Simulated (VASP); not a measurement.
## AlCo: relaxation of cell and atoms with PBEsol

The system is AlCo.

```
CELL_PARAMETERS angstrom
2.82000 0.00000 0.00000
0.00000 2.82000 0.00000
0.00000 0.00000 2.82000
ATOMIC_POSITIONS crystal
Co 0.00000 0.00000 0.00000
Al 0.50000 0.50000 0.50000
```

```yaml
Program: VASP 6.6.1
Task: relaxation of cell and atoms
Functional: PBEsol
Potentials_or_basis: VASP PAW PBE potentials, release 64 (Co, Al)
Cutoff: 600 eV
k_mesh: 14 × 14 × 14
Occupations: gaussian, width 0.1 eV
Spin: no spin polarisation
Dipole_correction: no
Further_INCAR_settings: ALGO = Normal; EDIFF = 1e-07; IBRION = 2; EDIFFG = -0.002; NSW = 100; ISIF = 3
```

```yaml
Relaxed_volume: 11.25 Å³/atom
Relaxed_cell: a = 2.823 Å, b = 2.823 Å, c = 2.823 Å, α = 90.00°, β = 90.00°, γ = 90.00°
Space_group_after_relaxing_to_0.1_Å: Pm-3m (No. 221)
Energy_gained_by_relaxing: 0.1 meV/atom
Ionic_steps: 3
Pressure_after_relaxing: 0.0 GPa
Band_gap_on_the_k_mesh: zero (bands 6 and 7 overlap by 2.63 eV)
```

Step by step:
| step | energy change (eV) | largest force (eV/Å) | pressure (GPa) | volume (Å³) |
| --- | --- | --- | --- | --- |
| 1 | 0.0000 | 0.0000 | 0.58 | 22.43 |
| 2 | 0.0000 | 0.0000 | -0.57 | 22.56 |
| 3 | -0.0001 | 0.0000 | 0.02 | 22.49 |

Final structure:
```cif
data_structure
_symmetry_space_group_name_H-M 'P 1'
_symmetry_Int_Tables_number 1
_cell_length_a 2.8227
_cell_length_b 2.8227
_cell_length_c 2.8227
_cell_angle_alpha 90.000
_cell_angle_beta 90.000
_cell_angle_gamma 90.000
_cell_volume 22.49
loop_
_atom_site_label
_atom_site_type_symbol
_atom_site_fract_x
_atom_site_fract_y
_atom_site_fract_z
_atom_site_occupancy
Co1 Co 0.00000 0.00000 0.00000 1
Al1 Al 0.50000 0.50000 0.50000 1
```

Levels at points of the mesh, in eV from the Fermi level:
| k point | band 2 | band 3 | band 4 | band 5 | band 6 | band 7 | band 8 | band 9 | band 10 |
| --- | --- | --- | --- | --- | --- | --- | --- | --- | --- |
| (0.00, 0.00, 0.00) | -3.12 | -3.12 | -0.86 | -0.86 | -0.86 | 6.10 | 6.10 | 6.10 | 8.86 |
| (0.50, 0.00, 0.00) | -6.79 | -2.51 | -1.77 | -1.77 | -0.74 | 0.17 | 8.44 | 10.74 | 10.74 |
| (0.50, 0.50, 0.00) | -3.21 | -2.74 | -2.74 | -1.56 | -1.56 | -0.27 | 2.48 | 3.66 | 13.09 |
| (0.50, 0.50, 0.50) | -4.07 | -4.07 | -0.23 | -0.23 | 2.36 | 2.36 | 2.36 | 4.41 | 5.52 |

Wall time 47 s on 1 thread of Intel Xeon 8481C, with other jobs on the host, peak memory 0.17 GiB.

Caveat: the PAW data sets were made with another functional, which shifts forces and pressure a little; the run has no spin polarisation. Spin polarisation is off, so any magnetic state and its effect on volume and gap are missing.
